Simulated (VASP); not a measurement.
Set up this calculation in VASP 6.6.1, as the native input.

* Task: single point
* Functional: PBE
* Dispersion: D3(BJ)
* Potentials or basis: VASP PAW PBE potentials, release 64 (F_h, H_h)
* Cutoff: 1010 eV
* k mesh: 1 × 1 × 1
* Occupations: fermi-dirac, width 0.02 eV
* Spin: no spin polarisation
* Dipole correction: no
* Further INCAR settings: LREAL = Auto; ALGO = Normal; EDIFF = 1e-06; NBANDS = 46

The structure of HF lies in POSCAR:

```
HF
1.0
    6.2556220000      0.0000000000      0.0000000000
    0.0000000000      6.2556220000      0.0000000000
    0.0000000000      0.0000000000      6.2556220000
F H
8 8
Direct
    0.6421588966      0.5380754982      0.2621771658
   -0.0480833242      0.2426060461      0.2014822739
    0.5582720955     -0.0868707536      0.2352615008
    0.2974894733      0.4625757108      0.4481154444
    0.1567770902      0.1944208820      0.6902000996
    0.4920522117      0.8171330122      0.7729707123
    0.4326468211      0.2036406131      0.9991083655
    0.8571555138      0.9218716669      0.6140392804
    0.6172925396      0.6926333239      0.2288076400
   -0.1421850843      0.3599670417      0.2129045962
    0.5105701364      0.0028253484      0.1172512796
    0.4355759400      0.4698492466      0.3770117042
    0.2197536817      0.2900418415      0.5792704581
    0.6239315636      0.8643269331      0.7136960392
    0.3309505953      0.1770941672      0.8874672940
    0.9610353497      1.0315594219      0.6366461460
```

These files were run (other wordings do the same):

INCAR

```
SYSTEM = HF
PREC     = Accurate       ! precision mode
ENCUT    = 1010           ! plane-wave cutoff, eV
EDIFF    = 1E-6           ! SCF threshold, eV
ISMEAR   = -1             ! smearing method
SIGMA    = 0.02           ! smearing width, eV
LREAL    = Auto         
LASPH    = .TRUE.         ! aspherical terms in the spheres
NELM     = 120            ! most SCF steps
ALGO     = Normal         ! electronic algorithm
ISIF     = 2              ! what is computed and relaxed
LWAVE    = .FALSE.        ! write WAVECAR
LCHARG   = .FALSE.        ! write CHGCAR
GGA      = PE             ! functional
IVDW     = 12             ! dispersion correction
NBANDS   = 46             ! bands
GGA_COMPAT= .FALSE.
```

KPOINTS

```
regular mesh
0
G
  1 1 1
  0 0 0
```

Potentials or basis: VASP PAW PBE potentials, release 64 (F_h, H_h).

Run with:

```bash
$ cat potpaw_PBE.64/F_h/POTCAR potpaw_PBE.64/H_h/POTCAR > POTCAR
$ mpirun -np 1 vasp_gam > vasp.out
```

It gave:

* Pressure: -0.2 GPa
* Largest force: 0.240 eV/Å
* Dispersion energy per atom: -0.021 eV

Caveat: the k points lie up to 1.00 Å⁻¹ apart, too coarse for converged energies, forces and pressures.

It took 76 s on 1 thread of Intel(R) Xeon(R) 6975P-C (Granite Rapids), on a shared host, peak memory 0.62 GiB.
